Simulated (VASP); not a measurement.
# TaN (P-6m2) in VASP: vibrations by perturbation theory with PBE

Aim: the vibrations by perturbation theory of TaN with PBE.

Program: VASP 6.6.1. These are calculated values, not measurements. Logs are shortened: lines on timing, memory, paths and dates and some standing lists are left out, and cuts for length are marked.

### 1 The cell of the first run

The structure is hexagonal, space group P-6m2 (No. 187). Conventional cell: a = 2.950 Å, b = 2.950 Å, c = 2.897 Å, α = 90.00°, β = 90.00°, γ = 120.00°. Ta (site symmetry -6m2) has 6 N at 2.24 Å and 8 Ta at 2.90 to 2.95 Å within 3.0 Å. N (site symmetry -6m2) has 6 Ta at 2.24 Å and 8 N at 2.90 to 2.95 Å within 3.0 Å.

### 2 Vibrations by perturbation theory, PBE

Contents of INCAR:

```
PREC = Accurate
ENCUT = 520
EDIFF = 1E-8
ISMEAR = -1
SIGMA = 0.15
LREAL = False
LASPH = True
NELM = 100
ALGO = Normal
ISIF = 2
LWAVE = False
LCHARG = False
GGA = PE
IBRION = 8
NSW = 1
```

Contents of KPOINTS:

```
Automatic mesh
0
Gamma
  21 21 20
```

Contents of POSCAR:

```
TaN
1.0
    2.9504577409      0.0000000000      0.0000000000
   -1.4752288704      2.5551713564      0.0000000000
    0.0000000000      0.0000000000      2.8973744593
Ta N
1 1
Direct
    0.3333333333      0.6666666667      0.5000000000
    0.0000000000      0.0000000000      0.0000000000
```

Potentials or basis: VASP PAW PBE potentials, release 64 (Ta_pv, N).

Run with:

```bash
cat potpaw_PBE.64/Ta_pv/POTCAR potpaw_PBE.64/N/POTCAR > POTCAR
mpirun -np 1 vasp_std > vasp.out
```

OUTCAR:

```text
PREC = Accurate
   ENCUT = 520
   EDIFF = 1E-8
   ISMEAR = -1
   LREAL = False
   LASPH = True
   NELM = 100
   ISIF = 2
   GGA = PE
   IBRION = 8
   NSW = 1

 ion  position               nearest neighbor table
   1  0.333  0.667  0.500-   2 2.24   2 2.24   2 2.24   2 2.24   2 2.24   2 2.24
   2  0.000  0.000  0.000-   1 2.24   1 2.24   1 2.24   1 2.24   1 2.24   1 2.24

  LATTYP: Found a hexagonal cell.
 ALAT       =     2.9504577409
 C/A-ratio  =     0.9820084589

  Lattice vectors:

 A1 = (   2.9504577409,   0.0000000000,   0.0000000000)
 A2 = (  -1.4752288704,   2.5551713564,   0.0000000000)
 A3 = (   0.0000000000,   0.0000000000,   2.8973744593)

Analysis of symmetry for initial positions (statically):
=====================================================================
 Subroutine PRICEL returns:
 Original cell was already a primitive cell.

 Routine SETGRP: Setting up the symmetry group for a
 hexagonal supercell.

 Subroutine GETGRP returns: Found 12 space group operations
 (whereof 12 operations were pure point group operations)
 out of a pool of 24 trial point group operations.

The static configuration has the point symmetry D_3h.

Analysis of symmetry for dynamics (positions and initial velocities):
=====================================================================
 Subroutine PRICEL returns:
 Original cell was already a primitive cell.

 Routine SETGRP: Setting up the symmetry group for a
 hexagonal supercell.

 Subroutine GETGRP returns: Found 12 space group operations
 (whereof 12 operations were pure point group operations)
 out of a pool of 24 trial point group operations.

The dynamic configuration has the point symmetry D_3h.

 Subroutine INISYM returns: Found 12 space group operations
 (whereof 12 operations are pure point group operations),
 and found     1 'primitive' translations

----------------------------------------------------------------------------------------

                                     Primitive cell

  volume of cell :      21.8431

  direct lattice vectors                    reciprocal lattice vectors
     2.950457741  0.000000000  0.000000000     0.338930460  0.195681592  0.000000000
    -1.475228870  2.555171356  0.000000000     0.000000000  0.391363185  0.000000000
     0.000000000  0.000000000  2.897374459     0.000000000  0.000000000  0.345140062

  length of vectors
     2.950457741  2.950457741  2.897374459     0.391363185  0.391363185  0.345140062

  position of ions in fractional coordinates (direct lattice)
     0.333333333  0.666666667  0.500000000
     0.000000000  0.000000000  0.000000000

  ion indices of the primitive-cell ions
   primitive index   ion index
                 1           1
                 2           2

----------------------------------------------------------------------------------------

 KPOINTS: Automatic mesh

Automatic generation of k-mesh.
 Grid dimensions read from file:
 generate k-points for:   21   21   20

 Generating k-lattice:

  Cartesian coordinates                     Fractional coordinates (reciprocal lattice)
     0.016139546  0.009318171  0.000000000     0.047619048  0.000000000  0.000000000
     0.000000000  0.018636342  0.000000000     0.000000000  0.047619048  0.000000000
     0.000000000  0.000000000  0.017257003     0.000000000  0.000000000  0.050000000

  Length of vectors
     0.018636342  0.018636342  0.017257003

  Shift w.r.t. Gamma in fractional coordinates (k-lattice)
     0.000000000  0.000000000  0.000000000

 Subroutine IBZKPT returns following result:
 ===========================================
[... 84 lines left out ...]
   NGX = 11   NGY = 11   NGZ = 11

--------------------------------------- Ionic step        1  -------------------------------------------

 number of electron      16.0000001 magnetization

 Free energy of the ion-electron system (eV)
  ---------------------------------------------------
  ext. energy  EPLUGINS =         0.00000000
  ---------------------------------------------------
  free energy    TOTEN  =       -22.44931940 eV

  energy without entropy =      -22.44000009  energy(sigma->0) =      -22.44465974

 E-fermi :   8.1449     XC(G=0): -13.2719

 val. band max:        8.1253107837   @ k =   0.0476   0.0000   0.4500
 cond. band min:       8.1845215575   @ k =   0.0476   0.0000   0.4000
 fundamental gap:      0.0592107738
 Fermi energy:         8.1449340351

 k-point     1 :       0.0000    0.0000    0.0000
  band No.  band energies     occupation
      1     -26.7737      2.00000
      2     -26.5131      2.00000
      3     -26.5131      2.00000
      4      -9.5641      2.00000
      5       3.6148      2.00000
      6       3.6148      2.00000
      7       3.9655      2.00000
      8       5.1990      2.00000
      9      10.2297      0.00000
     10      11.6332      0.00000
     11      11.6332      0.00000
     12      12.0412      0.00000
[... 331 lines left out ...]
 k-point    24 :       0.1905    0.0952    0.0000
  band No.  band energies     occupation
      1     -27.0124      2.00000
      2     -26.7052      2.00000
      3     -26.6488      2.00000
      4      -8.4781      2.00000
      5       1.3987      2.00000
      6       3.9311      2.00000
      7       4.2108      2.00000
      8       5.1712      2.00000
      9       9.9932      0.00001
     10      11.2779      0.00000
     11      12.2172      0.00000
     12      13.2982      0.00000

 [... further k-points ...]

------------------------ aborting loop because EDIFF is reached ----------------------------------------

  FORCE on cell =-STRESS in cart. coord.  units (eV):
  Direction    XX          YY          ZZ          XY          YZ          ZX
  --------------------------------------------------------------------------------------
  -------------------------------------------------------------------------------------
  Total        0.0830990      0.0830990      0.1047060      0.0000000      0.0000000      0.0000000
  in kB        6.0952595      6.0952595      7.6801201      0.0000000      0.0000000      0.0000000
  external PRESSURE =       6.6235464 kB  Pullay stress =       0.0000000 kB

 VOLUME and BASIS-vectors are now :
 -----------------------------------------------------------------------------
  energy-cutoff  :      520.00
  volume of cell :       21.84
      direct lattice vectors                 reciprocal lattice vectors
     2.950457741  0.000000000  0.000000000     0.338930460  0.195681592  0.000000000
    -1.475228870  2.555171356  0.000000000     0.000000000  0.391363185  0.000000000
     0.000000000  0.000000000  2.897374459     0.000000000  0.000000000  0.345140062

 POSITION                                       TOTAL-FORCE (eV/Angst)
 -----------------------------------------------------------------------------------
     -0.00000      1.70345      1.44869        -0.000000      0.000000      0.000000
      0.00000      0.00000      0.00000         0.000000      0.000000      0.000000
 -----------------------------------------------------------------------------------
    total drift:                                0.000000     -0.000000     -0.000000

  FREE ENERGIE OF THE ION-ELECTRON SYSTEM (eV)
  ---------------------------------------------------
  free  energy   TOTEN  =       -22.4493194014 eV

  energy  without entropy=      -22.4400000883  energy(sigma->0) =      -22.44465974

[... ionic steps 2 to 3 ...]

--------------------------------------- Ionic step        4  -------------------------------------------

------------------------ aborting loop because EDIFF is reached ----------------------------------------
[... 11 lines left out ...]
[... ionic steps 8 to 8 ...]

--------------------------------------- Ionic step        9  -------------------------------------------

 Free energy of the ion-electron system (eV)
  ---------------------------------------------------
  ---------------------------------------------------
  free energy    TOTEN  =        -0.23465915 eV

  energy without entropy =       -0.23465915

------------------------ aborting loop because EDIFF is reached ----------------------------------------

 INTERNAL STRAIN TENSOR  FOR ION    2  DIRECTION 3   (eV/Angst):
 -----------------------------------------------------------------------------
     0.00407  0.00000 -0.00000
     0.00000  0.00407  0.00000
     0.00000 -0.00000  0.00570

 INTERNAL STRAIN TENSOR FOR ION    2 for displacements in x,y,z  (eV/Angst):
          X           Y           Z          XY          YZ          ZX
  --------------------------------------------------------------------------------
  x    -0.00000     0.00000     0.00000    -1.62415     0.00000     0.00000
  y    -1.62415     1.62415     0.00000     0.00000     0.00000     0.00000
  z     0.00000     0.00000     0.00000     0.00000     0.00000    -0.00000

 SECOND DERIVATIVES (NOT SYMMETRIZED)
 ------------------------------------
               1X          1Y          1Z          2X          2Y          2Z
  1X   -12.543889   -0.000000    0.000000   12.543889    0.000000    0.000000
  1Y    -0.000000  -12.543889    0.000000    0.000000   12.543889    0.000000
  1Z     0.000000    0.000000  -13.516449    0.000000   -0.000000   13.516449
  2X    12.543713    0.000000    0.000000  -12.543713   -0.000000    0.000000
  2Y     0.000000   12.543713    0.000000   -0.000000  -12.543713    0.000000
  2Z    -0.000000   -0.000000   13.507519    0.000000    0.000000  -13.507519

 Eigenvectors and eigenvalues of the dynamical matrix
 ----------------------------------------------------

   1 f  =   15.938701 THz   100.145811 2PiTHz  531.657834 cm-1    65.917141 meV
             X         Y         Z           dx          dy          dz
     -0.000000  1.703448  1.448687     0.000000    0.000000   -0.268072
      0.000000  0.000000  0.000000    -0.000000    0.000000    0.963399
[... 21 lines left out ...]
   6 f/i=    0.001360 THz     0.008546 2PiTHz    0.045370 cm-1     0.005625 meV
             X         Y         Z           dx          dy          dz
     -0.000000  1.703448  1.448687    -0.000000   -0.000000    0.963399
      0.000000  0.000000  0.000000     0.000000    0.000000    0.268072

--------------------------------------------------------------------------------------------------------

 ELASTIC MODULI CONTR FROM IONIC RELAXATION (kBar)
 Direction    XX          YY          ZZ          XY          YZ          ZX
 --------------------------------------------------------------------------------
 XX          -6.3022      6.3022      0.0000     -0.0000      0.0000      0.0000
 YY           6.3022     -6.3022     -0.0000     -0.0000      0.0000     -0.0000
 ZZ           0.0000     -0.0000     -0.0000      0.0000      0.0000     -0.0000
 XY          -0.0000     -0.0000      0.0000     -6.3022      0.0000      0.0000
 YZ           0.0000      0.0000      0.0000      0.0000      0.0000      0.0000
 ZX           0.0000     -0.0000     -0.0000      0.0000      0.0000     -0.0000
 --------------------------------------------------------------------------------
```

It took 23 min on 1 thread of Intel Xeon 6975P-C, shared host; peak memory 1.4 GiB.

Results:

* Highest phonon frequency at Γ: 532 cm⁻¹

Phonon frequencies in cm⁻¹ (negative: imaginary):
```
              q point        frequencies
(0.000, 0.000, 0.000)  0 0 0 512 512 532
```

Caveat: spin-orbit coupling is left out, which moves the levels of the heavy elements.
